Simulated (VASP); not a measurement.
# K (Im-3m) in VASP: further runs, part 2 of 2

VASP 6.6.1.

## Step 4: Single point, LDA

This run uses another cell than the first one, of 71.77 Å³/atom.

Contents of INCAR:

```
PREC = Accurate
ENCUT = 520
EDIFF = 1E-6
ISMEAR = 0
SIGMA = 0.1
LREAL = False
LASPH = True
NELM = 80
ALGO = Normal
ISIF = 2
LWAVE = False
LCHARG = False
GGA = CA
NBANDS = 10
```

Contents of KPOINTS:

```
regular mesh
0
Gamma
  6 6 6
```

Contents of POSCAR:

```
K
1.0
   -2.6180000000      2.6180000000      2.6180000000
    2.6180000000     -2.6180000000      2.6180000000
    2.6180000000      2.6180000000     -2.6180000000
K
1
Direct
    0.0000000000      0.0000000000      0.0000000000
```

Potentials or basis: VASP PAW LDA potentials, release 64 (K_sv).

Run with:

```console
$ cat potpaw_LDA.64/K_sv/POTCAR > POTCAR
$ mpirun -np 1 vasp_std > vasp.out
```

OUTCAR:

```text
PREC = Accurate
   ENCUT = 520
   EDIFF = 1E-6
   ISMEAR = 0
   LREAL = False
   LASPH = True
   NELM = 80
   ISIF = 2
   GGA = CA

 ion  position               nearest neighbor table
   1  0.000  0.000  0.000-

  LATTYP: Found a body centered cubic cell.
 ALAT       =     5.2360000000

  Lattice vectors:

 A1 = (  -2.6180000000,   2.6180000000,   2.6180000000)
 A2 = (   2.6180000000,  -2.6180000000,   2.6180000000)
 A3 = (   2.6180000000,   2.6180000000,  -2.6180000000)

Analysis of symmetry for initial positions (statically):
=====================================================================
 Subroutine PRICEL returns:
 Original cell was already a primitive cell.

 Routine SETGRP: Setting up the symmetry group for a
 body centered cubic supercell.

 Subroutine GETGRP returns: Found 48 space group operations
 (whereof 48 operations were pure point group operations)
 out of a pool of 48 trial point group operations.

The static configuration has the point symmetry O_h .

Analysis of symmetry for dynamics (positions and initial velocities):
=====================================================================
 Subroutine PRICEL returns:
 Original cell was already a primitive cell.

 Routine SETGRP: Setting up the symmetry group for a
 body centered cubic supercell.

 Subroutine GETGRP returns: Found 48 space group operations
 (whereof 48 operations were pure point group operations)
 out of a pool of 48 trial point group operations.

The dynamic configuration has the point symmetry O_h .

 Subroutine INISYM returns: Found 48 space group operations
 (whereof 48 operations are pure point group operations),
 and found     1 'primitive' translations

----------------------------------------------------------------------------------------

                                     Primitive cell

  volume of cell :      71.7743

[... 101 lines left out ...]
   LORBIT       =      0    0 simple, 1 ext, 2 COOP (PROOUT), +10 PAW based schemes
   GGA     = CA    functional components
   LHFCALC =     F    Hartree Fock is set to
   AEXX    =    0.0000 exact exchange contribution
   IVDW    =     0    specifies the selected vdW correction
   LEPSILON=     F    determine dielectric tensor
   LRPA    =     F    only Hartree local field effects (RPA)
 non-spin polarized calculation
 Gauss-broadening in eV      SIGMA  =   0.10
  energy-cutoff  :      520.00
  volume of cell :       71.77
 maximum number of plane-waves:      1961
 NGX is ok and might be reduce to    36

 number of electron       9.0000001 magnetization

 Free energy of the ion-electron system (eV)
  ---------------------------------------------------
  ext. energy  EPLUGINS =         0.00000000
  ---------------------------------------------------
  free energy    TOTEN  =        -1.13946240 eV

  energy without entropy =       -1.12707675  energy(sigma->0) =       -1.13326957

 E-fermi :  -0.2352     XC(G=0):  -5.9325

 val. band max:       -0.5025063510   @ k =   0.1667   0.1667   0.1667
 cond. band min:      -0.2240569493   @ k =   0.3333   0.1667   0.0000
 fundamental gap:      0.2784494016
 Fermi energy:        -0.2351789547

 k-point     1 :       0.0000    0.0000    0.0000
  band No.  band energies     occupation
      1     -32.0601      2.00000
      2     -15.7382      2.00000
      3     -15.7382      2.00000
      4     -15.7382      2.00000
      5      -2.4559      2.00000
      6       3.9246      0.00000
      7       3.9246      0.00000
      8       3.9246      0.00000
      9       4.8759      0.00000
     10       4.8759      0.00000
[... 183 lines left out ...]
 k-point    16 :       0.5000    0.5000    0.5000
  band No.  band energies     occupation
      1     -32.0512      2.00000
      2     -15.7937      2.00000
      3     -15.7937      2.00000
      4     -15.7937      2.00000
      5       1.4083      0.00000
      6       1.4083      0.00000
      7       3.2655      0.00000
      8       3.2655      0.00000
      9       3.2655      0.00000
     10       5.2005      0.00000

------------------------ aborting loop because EDIFF is reached ----------------------------------------

  FORCE on cell =-STRESS in cart. coord.  units (eV):
  Direction    XX          YY          ZZ          XY          YZ          ZX
  --------------------------------------------------------------------------------------
  -------------------------------------------------------------------------------------
  Total       -0.1750545     -0.1750545     -0.1750545      0.0000000      0.0000000     -0.0000000
  in kB       -3.9076429     -3.9076429     -3.9076429      0.0000000      0.0000000     -0.0000000
  external PRESSURE =      -3.9076429 kB  Pullay stress =       0.0000000 kB

 VOLUME and BASIS-vectors are now :
 -----------------------------------------------------------------------------
  energy-cutoff  :      520.00
  volume of cell :       71.77
      direct lattice vectors                 reciprocal lattice vectors
    -2.618000000  2.618000000  2.618000000     0.000000000  0.190985485  0.190985485
     2.618000000 -2.618000000  2.618000000     0.190985485  0.000000000  0.190985485
     2.618000000  2.618000000 -2.618000000     0.190985485  0.190985485  0.000000000

 POSITION                                       TOTAL-FORCE (eV/Angst)
 -----------------------------------------------------------------------------------
      0.00000      0.00000      0.00000        -0.000000      0.000000     -0.000000
 -----------------------------------------------------------------------------------
    total drift:                               -0.000000      0.000000      0.000000

  FREE ENERGIE OF THE ION-ELECTRON SYSTEM (eV)
  ---------------------------------------------------
  free  energy   TOTEN  =        -1.1394623967 eV

  energy  without entropy=       -1.1270767490  energy(sigma->0) =       -1.13326957
```

OSZICAR:

```text
N       E                     dE             d eps       ncg     rms          rms(c)
DAV:   1     0.511972496907E+02    0.51197E+02   -0.35911E+03   320   0.690E+02
DAV:   2     0.656189175508E+00   -0.50541E+02   -0.49509E+02   344   0.214E+02
DAV:   3    -0.110183213568E+01   -0.17580E+01   -0.17555E+01   516   0.294E+01
DAV:   4    -0.113979018868E+01   -0.37958E-01   -0.37949E-01   412   0.345E+00
DAV:   5    -0.114061228833E+01   -0.82210E-03   -0.82204E-03   520   0.346E-01    0.219E+00
DAV:   6    -0.113970451574E+01    0.90777E-03   -0.14452E-03   480   0.245E-01    0.136E+00
DAV:   7    -0.113942921229E+01    0.27530E-03   -0.27926E-03   454   0.313E-01    0.561E-02
DAV:   8    -0.113945475095E+01   -0.25539E-04   -0.22438E-04   466   0.151E-01    0.202E-02
DAV:   9    -0.113946257343E+01   -0.78225E-05   -0.91387E-06   412   0.229E-02    0.950E-03
DAV:  10    -0.113946239672E+01    0.17672E-06   -0.29866E-06   452   0.139E-02
   1 F= -.11394624E+01 E0= -.11332696E+01  d E =-.123856E-01
```

Wall time 5.2 s (1 thread of Intel Xeon 8481C, shared host); peak memory 0.17 GiB.

What came out:

- Free energy: -1.1395 eV
- Pressure: -0.4 GPa
- Band gap on the k mesh: zero (an odd number of electrons rules out a gap without spin polarisation)

## Step 5: Summary

| cell | k mesh | gap on the mesh (eV) | pressure (GPa) |
| --- | --- | --- | --- |
| a = 4.238 Å, angles 109.5°, 1 atom | 12 × 12 × 12 | none | 0.5 |
| a = 4.373 Å, angles 109.5°, 1 atom | 12 × 12 × 12 | none | 0.0 |
| a = 4.535 Å, angles 109.5°, 1 atom | 6 × 6 × 6 | none | -0.4 |

Alike in all rows: task single point; level LDA; potentials or basis VASP PAW LDA potentials, release 64 (K_sv); no spin polarisation; cutoff (eV) 520; smearing gaussian 0.1 eV.

Total energies depend on the potentials used, so only differences within one code and one set of settings carry meaning.

The gap in the log of VASP goes by the Fermi energy; the results here count the filled bands.